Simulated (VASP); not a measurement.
## Au: single point with r2SCAN

Crystal: Au.

```
CELL_PARAMETERS angstrom
2.90000 0.00000 0.00000
-1.45000 2.51147 0.00000
0.00000 0.00000 4.88000
ATOMIC_POSITIONS crystal
Au 0.41025 0.72298 0.72951
Au 0.66667 0.33333 0.25000
```

This cell differs from its parent crystal: atom 1 (Au) moved by (+0.200, -0.100) A along [1 1 0] and z.

```yaml
Program: VASP 6.6.1
Task: single point
Functional: r2SCAN
Potentials_or_basis: VASP PAW PBE potentials, release 64 (Au)
Cutoff: 550 eV
k_mesh: 18 × 18 × 10
Occupations: gaussian, width 0.15 eV
Spin: no spin polarisation
```

```yaml
Pressure: -0.2 GPa
Largest_force: 0.674 eV/Å
Band_gap_on_the_k_mesh: zero (bands 11 and 12 overlap by 6.76 eV)
```

Forces on the atoms (eV/Å):
```
Au  -0.017 -0.072  0.670
Au   0.017  0.072 -0.670
```

Stress tensor (GPa, compression positive):
```
-0.90 -0.30 -0.37
-0.30 -0.19 -0.60
-0.37 -0.60  0.64
```

Levels at points of the mesh, in eV from the Fermi level:
| k point | band 8 | band 9 | band 10 | band 11 | band 12 | band 13 | band 14 | band 15 |
| --- | --- | --- | --- | --- | --- | --- | --- | --- |
| (0.00, 0.00, 0.00) | -3.92 | -3.32 | -2.68 | -2.07 | -0.76 | 2.52 | 15.38 | 16.57 |
| (0.50, 0.00, 0.00) | -2.08 | -1.97 | -1.92 | 0.07 | 1.79 | 5.51 | 6.64 | 7.78 |
| (0.00, 0.50, 0.00) | -2.25 | -2.08 | -1.82 | 0.68 | 1.36 | 6.20 | 7.02 | 8.36 |
| (0.50, 0.50, 0.00) | -2.28 | -2.05 | -1.85 | 0.52 | 1.49 | 5.98 | 7.24 | 7.88 |
| (0.00, 0.00, 0.50) | -4.56 | -3.08 | -2.81 | -2.70 | -2.68 | 10.11 | 11.53 | 15.72 |
| (0.50, 0.00, 0.50) | -2.88 | -1.93 | -1.92 | 0.95 | 1.18 | 3.50 | 3.80 | 13.72 |
| (0.00, 0.50, 0.50) | -2.18 | -1.98 | -1.89 | 0.39 | 0.53 | 3.98 | 4.18 | 13.07 |
| (0.50, 0.50, 0.50) | -2.31 | -1.97 | -1.90 | 0.52 | 0.69 | 3.87 | 4.12 | 13.14 |

It took 19 min on 4 MPI ranks on Oxide Virtual Turin-like Processor, on a shared host, peak memory 0.91 GiB a rank.

Caveat: the cell differs from its parent crystal (atom 1 (Au) moved by (+0.200, -0.100) A along [1 1 0] and z); the PAW data sets were made with another functional, which shifts forces and pressure a little; spin-orbit coupling is left out, which moves the levels of the heavy elements.
